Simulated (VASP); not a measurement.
# Hg2O (Pnnm) in VASP: relaxation of cell and atoms with PBE

Aim: the relaxation of cell and atoms of Hg2O with PBE.

All numbers are computed with VASP 6.6.1; they aren't measurements. Logs are shortened: lines on timing, memory, paths and dates and some standing lists are left out, and cuts for length are marked.

### 1 The cell of the first run

The structure is orthorhombic, space group Pnnm (No. 58). Conventional cell: a = 4.838 Å, b = 5.905 Å, c = 3.686 Å, α = 90.00°, β = 90.00°, γ = 90.00°. Within 4.0 Å of Hg (site symmetry m) lie 12 Hg at 2.41 to 3.69 Å and 6 O at 2.44 to 3.92 Å. Within 3.2 Å of O (site symmetry 2/m) lie 6 Hg at 2.44 to 2.45 Å.

### 2 Relaxation of cell and atoms, PBE

INCAR reads:

```
SYSTEM = Hg2O
PREC = Accurate ; ENCUT = 600
EDIFF = 1E-7 ; ISMEAR = 0
SIGMA = 0.1 ; LREAL = .FALSE.
LASPH = .TRUE. ; NELM = 60
ALGO = Normal ; ISIF = 3
LWAVE = .FALSE. ; LCHARG = .FALSE.
GGA = PE ; IBRION = 2
NSW = 90 ; EDIFFG = -0.04
```

KPOINTS reads:

```
Automatic mesh
0
G
  4 4 6
  0 0 0
```

POSCAR reads:

```
Hg2O
1.0
    4.8384685637      0.0000000000      0.0000000000
    0.0000000000      5.9053135424      0.0000000000
    0.0000000000      0.0000000000      3.6864937101
Hg O
4 2
Direct
    0.2004000000      0.3787000000      0.0000000000
    0.7996000000      0.6213000000      0.0000000000
    0.7004000000      0.1213000000      0.5000000000
    0.2996000000      0.8787000000      0.5000000000
    0.0000000000      0.0000000000      0.0000000000
    0.5000000000      0.5000000000      0.5000000000
```

Potentials or basis: VASP PAW PBE potentials, release 64 (Hg, O).

Started as:

```sh
> cat potpaw_PBE.64/Hg/POTCAR potpaw_PBE.64/O/POTCAR > POTCAR
> mpirun -np 1 vasp_std > vasp.out
```

OUTCAR:

```text
SYSTEM = Hg2O
   PREC = Accurate
   ENCUT = 600
   EDIFF = 1E-7
   ISMEAR = 0
   LREAL = .FALSE.
   LASPH = .TRUE.
   NELM = 60
   ISIF = 3
   GGA = PE
   IBRION = 2
   NSW = 90
   EDIFFG = -0.04

 ion  position               nearest neighbor table
   1  0.200  0.379  0.000-   2 2.41   5 2.44   6 2.45   6 2.45   2 3.23   3 3.40   3 3.40   3 3.40
                             3 3.40   4 3.51   4 3.51   4 3.51   4 3.51
   2  0.800  0.621  0.000-   1 2.41   5 2.44   6 2.45   6 2.45   1 3.23   4 3.40   4 3.40   4 3.40
                             4 3.40   3 3.51   3 3.51   3 3.51   3 3.51
   3  0.700  0.121  0.500-   4 2.41   6 2.44   5 2.45   5 2.45   4 3.23   1 3.40   1 3.40   1 3.40
                             1 3.40   2 3.51   2 3.51   2 3.51   2 3.51
   4  0.300  0.879  0.500-   3 2.41   6 2.44   5 2.45   5 2.45   3 3.23   2 3.40   2 3.40   2 3.40
                             2 3.40   1 3.51   1 3.51   1 3.51   1 3.51
   5  0.000  0.000  0.000-   1 2.44   2 2.44   3 2.45   4 2.45   3 2.45   4 2.45
   6  0.500  0.500  0.500-   3 2.44   4 2.44   1 2.45   2 2.45   1 2.45   2 2.45

  LATTYP: Found a simple orthorhombic cell.
 ALAT       =     3.6864937101
 B/A-ratio  =     1.3124852351
 C/A-ratio  =     1.6018781007

  Lattice vectors:

 A1 = (   0.0000000000,   0.0000000000,   3.6864937101)
 A2 = (   4.8384685637,   0.0000000000,   0.0000000000)
 A3 = (   0.0000000000,   5.9053135424,   0.0000000000)

Analysis of symmetry for initial positions (statically):
=====================================================================
 Subroutine PRICEL returns:
 Original cell was already a primitive cell.

 Routine SETGRP: Setting up the symmetry group for a
 simple orthorhombic supercell.

 Subroutine GETGRP returns: Found  8 space group operations
 (whereof  4 operations were pure point group operations)
 out of a pool of  8 trial point group operations.

The static configuration has the point symmetry C_2h.
 The point group associated with its full space group is D_2h.

Analysis of symmetry for dynamics (positions and initial velocities):
=====================================================================
 Subroutine PRICEL returns:
 Original cell was already a primitive cell.

 Routine SETGRP: Setting up the symmetry group for a
 simple orthorhombic supercell.

 Subroutine GETGRP returns: Found  8 space group operations
 (whereof  4 operations were pure point group operations)
 out of a pool of  8 trial point group operations.

The dynamic configuration has the point symmetry C_2h.
 The point group associated with its full space group is D_2h.

 Subroutine INISYM returns: Found  8 space group operations
 (whereof  4 operations are pure point group operations),
 and found     1 'primitive' translations

----------------------------------------------------------------------------------------

                                     Primitive cell

  volume of cell :     105.3330

  direct lattice vectors                    reciprocal lattice vectors
     4.838468564  0.000000000  0.000000000     0.206676965  0.000000000  0.000000000
     0.000000000  5.905313542  0.000000000     0.000000000  0.169339019  0.000000000
     0.000000000  0.000000000  3.686493710     0.000000000  0.000000000  0.271260466

  length of vectors
     4.838468564  5.905313542  3.686493710     0.206676965  0.169339019  0.271260466

  position of ions in fractional coordinates (direct lattice)
     0.200400000  0.378700000  0.000000000
     0.799600000  0.621300000  0.000000000
     0.700400000  0.121300000  0.500000000
     0.299600000  0.878700000  0.500000000
     0.000000000  0.000000000  0.000000000
     0.500000000  0.500000000  0.500000000

  ion indices of the primitive-cell ions
   primitive index   ion index
                 1           1
                 2           2
                 3           3
                 4           4
                 5           5
                 6           6

----------------------------------------------------------------------------------------

 KPOINTS: Automatic mesh

Automatic generation of k-mesh.
 Grid dimensions read from file:
 generate k-points for:    4    4    6

 Generating k-lattice:

  Cartesian coordinates                     Fractional coordinates (reciprocal lattice)
     0.051669241  0.000000000  0.000000000     0.250000000  0.000000000  0.000000000
     0.000000000  0.042334755  0.000000000     0.000000000  0.250000000  0.000000000
     0.000000000  0.000000000  0.045210078     0.000000000  0.000000000  0.166666667

  Length of vectors
     0.051669241  0.042334755  0.045210078

  Shift w.r.t. Gamma in fractional coordinates (k-lattice)
     0.000000000  0.000000000  0.000000000

 Subroutine IBZKPT returns following result:
 ===========================================

 Found     36 irreducible k-points:

 Following reciprocal coordinates:
            Coordinates               Weight
  0.000000  0.000000  0.000000      1.000000
  0.250000  0.000000  0.000000      2.000000
  0.500000  0.000000  0.000000      1.000000
  0.000000  0.250000  0.000000      2.000000
  0.250000  0.250000  0.000000      4.000000
  0.500000  0.250000  0.000000      2.000000
[... 16 lines left out ...]
  0.250000  0.250000  0.333333      8.000000
  0.500000  0.250000  0.333333      4.000000
 [... further k-points ...]
   k-points           NKPTS =     36   k-points in BZ     NKDIM =     36   number of bands    NBANDS=     36
   number of dos      NEDOS =    301   number of ions     NIONS =      6
   total plane-waves  NPLWV =  57600
   dimension x,y,z NGX =    40 NGY =   48 NGZ =   30
   dimension x,y,z NGXF=    80 NGYF=   96 NGZF=   60
   ions per type =               4   2
   NGX,Y,Z   is equivalent  to a cutoff of  13.74, 13.51, 13.53 a.u.
   NGXF,Y,Z  is equivalent  to a cutoff of  27.49, 27.03, 27.06 a.u.
 SYSTEM =  Hg2O
   PREC   = accura    normal or accurate (medium, high low for compatibility)
   ISTART =      0    job   : 0-new  1-cont  2-samecut
   ICHARG =      2    charge: 1-file 2-atom 10-const
   ISPIN  =      1    spin polarized calculation?
   LNONCOLLINEAR =      F non collinear calculations
   LSORBIT =      F    spin-orbit coupling
   LASPH  =      T    aspherical Exc in radial PAW
   ENCUT  =  600.0 eV  44.10 Ry    6.64 a.u.   9.66 11.79  7.36*2*pi/ulx,y,z
   NELM   =     60;   NELMIN=  2; NELMDL= -5     # of ELM steps
   EDIFF  = 0.1E-06   stopping-criterion for ELM
   LREAL  =      F    real-space projection
   EDIFFG = -.4E-01   stopping-criterion for IOM
   NSW    =     90    number of steps for IOM
   IBRION =      2    ionic relax: 0-MD 1-quasi-New 2-CG
   NFREE  =      1    steps in history (QN), initial steepest desc. (CG)
   ISIF   =      3    stress and relaxation
   ISYM   =      2    0-nonsym 1-usesym 2-fastsym
   POTIM  = 0.5000    time-step for ionic-motion
   TEBEG  =    0.0;   TEEND  =   0.0 temperature during run
   PSTRESS=    0.0 pullay stress
   NELECT =      60.0000    total number of electrons
   NUPDOWN=      -1.0000    fix difference up-down
   EMIN   =  10.00;   EMAX   =-10.00  energy-range for DOS
   EFERMI =   0.00;   METHOD = LEGACY
   ISMEAR =     0;   SIGMA  =   0.10  broadening in eV -4-tet -1-fermi 0-gaus
   EFERMI_NEDOS =   21; number of points for ismear=-14 and -15
   IALGO  =     38    algorithm
   IMIX   =      4    mixing-type and parameters
     AMIX     =   0.40;   BMIX     =  1.00
     AMIX_MAG =   1.60;   BMIX_MAG =  1.00
  volume/ion in A,a.u.               =      17.56       118.47
  Fermi-wavevector in a.u.,A,eV,Ry     =   1.357075  2.564500 25.057197  1.841652
  Thomas-Fermi vector in A             =   2.484024
   LORBIT       =      0    0 simple, 1 ext, 2 COOP (PROOUT), +10 PAW based schemes
   GGA     = PE    functional components
   LHFCALC =     F    Hartree Fock is set to
   AEXX    =    0.0000 exact exchange contribution
   IVDW    =     0    specifies the selected vdW correction
   LEPSILON=     F    determine dielectric tensor
   LRPA    =     F    only Hartree local field effects (RPA)
 conjugate gradient relaxation of ions
 non-spin polarized calculation
 Gauss-broadening in eV      SIGMA  =   0.10
  energy-cutoff  :      600.00
  volume of cell :      105.33
 maximum number of plane-waves:      3552
 NGX is ok and might be reduce to    40

--------------------------------------- Ionic step        1  -------------------------------------------

 number of electron      59.9999991 magnetization

 Free energy of the ion-electron system (eV)
  ---------------------------------------------------
  ext. energy  EPLUGINS =         0.00000000
  ---------------------------------------------------
  free energy    TOTEN  =        -9.24076520 eV

  energy without entropy =       -9.24000855  energy(sigma->0) =       -9.24038688

------------------------ aborting loop because EDIFF is reached ----------------------------------------

  FORCE on cell =-STRESS in cart. coord.  units (eV):
  Direction    XX          YY          ZZ          XY          YZ          ZX
  --------------------------------------------------------------------------------------
  -------------------------------------------------------------------------------------
  Total       16.6995174     10.4151585      2.9839604      0.0000000      0.0000000      0.0000000
  in kB      254.0095949    158.4207574     45.3878134      0.0000000      0.0000000      0.0000000
  external PRESSURE =     152.6060553 kB  Pullay stress =       0.0000000 kB
[... 27 lines left out ...]
--------------------------------------- Ionic step        2  -------------------------------------------

 number of electron      59.9999995 magnetization

 E-fermi :   0.9215     XC(G=0):  -9.8976

 val. band max:        0.9072967636   @ k =   0.0000   0.2500   0.3333
 cond. band min:       0.9289805918   @ k =   0.2500   0.2500   0.0000
 fundamental gap:      0.0216838282
 Fermi energy:         0.9214838746

 k-point     1 :       0.0000    0.0000    0.0000
  band No.  band energies     occupation
      1     -16.0535      2.00000
      2     -15.9385      2.00000
      3      -5.6784      2.00000
      4      -5.6156      2.00000
      5      -5.4863      2.00000
      6      -5.4541      2.00000
[... 1000 lines left out ...]
  FREE ENERGIE OF THE ION-ELECTRON SYSTEM (eV)
  ---------------------------------------------------
  free  energy   TOTEN  =       -10.4366533625 eV

  energy  without entropy=      -10.4353994125  energy(sigma->0) =      -10.43602639

[... ionic steps 4 to 9 ...]

--------------------------------------- Ionic step       10  -------------------------------------------

 number of electron      59.9999996 magnetization

------------------------ aborting loop because EDIFF is reached ----------------------------------------
[... 75 lines left out ...]
--------------------------------------- Ionic step       12  -------------------------------------------

 number of electron      59.9999996 magnetization

 Free energy of the ion-electron system (eV)
  ---------------------------------------------------
  ext. energy  EPLUGINS =         0.00000000
  ---------------------------------------------------
  free energy    TOTEN  =       -10.48043462 eV

  energy without entropy =      -10.47461112  energy(sigma->0) =      -10.47752287

 E-fermi :   1.8658     XC(G=0): -10.5692

 val. band max:        1.8102117714   @ k =   0.5000   0.5000   0.3333
 cond. band min:       1.9223149859   @ k =   0.2500   0.2500   0.0000
 fundamental gap:      0.1121032144
 Fermi energy:         1.8657649319

 k-point     1 :       0.0000    0.0000    0.0000
  band No.  band energies     occupation
      1     -15.5495      2.00000
      2     -15.3716      2.00000
      3      -5.4592      2.00000
      4      -5.3461      2.00000
      5      -5.0872      2.00000
      6      -5.0364      2.00000
[... 960 lines left out ...]
  FREE ENERGIE OF THE ION-ELECTRON SYSTEM (eV)
  ---------------------------------------------------
  free  energy   TOTEN  =       -10.4804346179 eV

  energy  without entropy=      -10.4746111245  energy(sigma->0) =      -10.47752287

 reached required accuracy - stopping structural energy minimisation
```

It took 23 min on 1 thread of Intel Xeon 8259CL, shared host; peak memory 0.33 GiB.

Results:

```
Free energy                           : -10.4804 eV
Relaxed volume                        : 19.46 Å³/atom
Relaxed cell                          : a = 5.424 Å, b = 5.994 Å, c = 3.592 Å, α = 90.00°, β = 90.00°, γ = 90.00°
Space group after relaxing (to 0.1 Å) : Pnnm (No. 58)
Energy gained by relaxing             : 206.6 meV/atom
Ionic steps                           : 12
Pressure after relaxing               : 0.0 GPa
Largest force after relaxing          : 0.039 eV/Å
Band gap on the k mesh                : 0.11 eV (least direct gap 0.69 eV)
```

Forces on the atoms (eV/Å):
```
Hg   0.009  0.038  0.000
Hg  -0.009 -0.038  0.000
Hg   0.009 -0.038  0.000
Hg  -0.009  0.038  0.000
O    0.000  0.000  0.000
O    0.000  0.000  0.000
```

Step by step:
| step | energy change (eV) | largest force (eV/Å) | pressure (GPa) | volume (Å³) |
| --- | --- | --- | --- | --- |
| 1 | 0.0000 | 3.4649 | 15.26 | 105.33 |
| 2 | -0.8461 | 0.2921 | -5.42 | 132.59 |
| 3 | -1.1959 | 0.0798 | -0.77 | 119.48 |
| 4 | -1.1958 | 0.0973 | -0.60 | 119.19 |
| 5 | -1.2096 | 0.0655 | -0.08 | 117.97 |
| 6 | -1.2179 | 0.0823 | 0.87 | 115.96 |
| 7 | -1.2274 | 0.1045 | 0.38 | 116.58 |
| 8 | -1.2310 | 0.1413 | -0.21 | 117.35 |
| 9 | -1.2349 | 0.1068 | -0.14 | 117.15 |
| 10 | -1.2382 | 0.0526 | 0.00 | 116.78 |
| 11 | -1.2383 | 0.0505 | 0.02 | 116.73 |
| 12 | -1.2397 | 0.0393 | -0.01 | 116.77 |

Final structure:
```cif
data_structure
_symmetry_space_group_name_H-M 'P 1'
_symmetry_Int_Tables_number 1
_cell_length_a 5.4240
_cell_length_b 5.9941
_cell_length_c 3.5917
_cell_angle_alpha 90.000
_cell_angle_beta 90.000
_cell_angle_gamma 90.000
_cell_volume 116.77
loop_
_atom_site_label
_atom_site_type_symbol
_atom_site_fract_x
_atom_site_fract_y
_atom_site_fract_z
_atom_site_occupancy
Hg1 Hg 0.21116 0.36781 0.00000 1
Hg2 Hg 0.78884 0.63219 0.00000 1
Hg3 Hg 0.71116 0.13219 0.50000 1
Hg4 Hg 0.28884 0.86781 0.50000 1
O1 O 0.00000 0.00000 0.00000 1
O2 O 0.50000 0.50000 0.50000 1
```

Caveat: spin-orbit coupling is left out, which moves the levels of the heavy elements.
